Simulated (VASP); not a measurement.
A run of VASP 6.6.1 is set up as follows.

Contents of INCAR:

```
PREC     = Accurate       # precision mode
ENCUT    = 600            # plane-wave cutoff, eV
EDIFF    = 1E-6           # SCF threshold, eV
ISMEAR   = -1             # smearing method
SIGMA    = 0.02           # smearing width, eV
LREAL    = False          # projectors in reciprocal space
LASPH    = True           # aspherical terms in the spheres
NELM     = 120            # most SCF steps
ALGO     = Normal         # electronic algorithm
ISIF     = 2              # what is computed and relaxed
LWAVE    = False          # write WAVECAR
LCHARG   = False          # write CHGCAR
GGA      = PE             # functional
NBANDS   = 50             # bands
GGA_COMPAT= False
```

KPOINTS

```
Automatic mesh
0
Gamma
  9 9 4
```

POSCAR

```
SnO
1.0
    2.4747457481     -2.8311091359      0.0000000000
    2.4747457481      2.8311091359      0.0000000000
    0.0000000000      0.0000000000     11.0076690877
Sn O
4 4
Direct
    0.5590000000      0.4410000000      0.2460000000
    0.4410000000      0.5590000000      0.7460000000
    0.0000000000      0.0000000000      0.5000000000
    0.0000000000      0.0000000000      0.0000000000
    0.9300000000      0.4300000000      0.1200000000
    0.0700000000      0.5700000000      0.6200000000
    0.5700000000      0.0700000000      0.1200000000
    0.4300000000      0.9300000000      0.6200000000
```

Potentials or basis: VASP PAW PBE potentials, release 64 (Sn_d, O).

The run is started by

```bash
$ cat potpaw_PBE.64/Sn_d/POTCAR potpaw_PBE.64/O/POTCAR > POTCAR
$ mpirun -np 1 vasp_std > vasp.out
```

Question: Predict the band gap on the k mesh.

Answer: Zero (bands 40 and 41 overlap by 0.29 eV).

Question: What does it give for the largest force?

Answer: 9.657 eV/Å.

Question: Estimate the pressure.

Answer: 13.5 GPa.

Stress tensor (GPa, compression positive):
```
35.41  0.00  0.00
 0.00  2.76  0.00
 0.00  0.00  2.27
```

Caveat: the stress differs along the axes, from 2 to 35 GPa; semilocal functionals underestimate gaps, and a narrow one can read as zero; spin-orbit coupling is left out, which moves the levels of the heavy elements; forces of over 1 eV/Å act on the atoms, so gaps and moduli don't describe the material at rest.

Timing: the PBE single point behind this (8 atoms in its input) took 25 min (wall time) on one MPI rank of Intel Xeon 8259CL. The host was shared with other jobs.
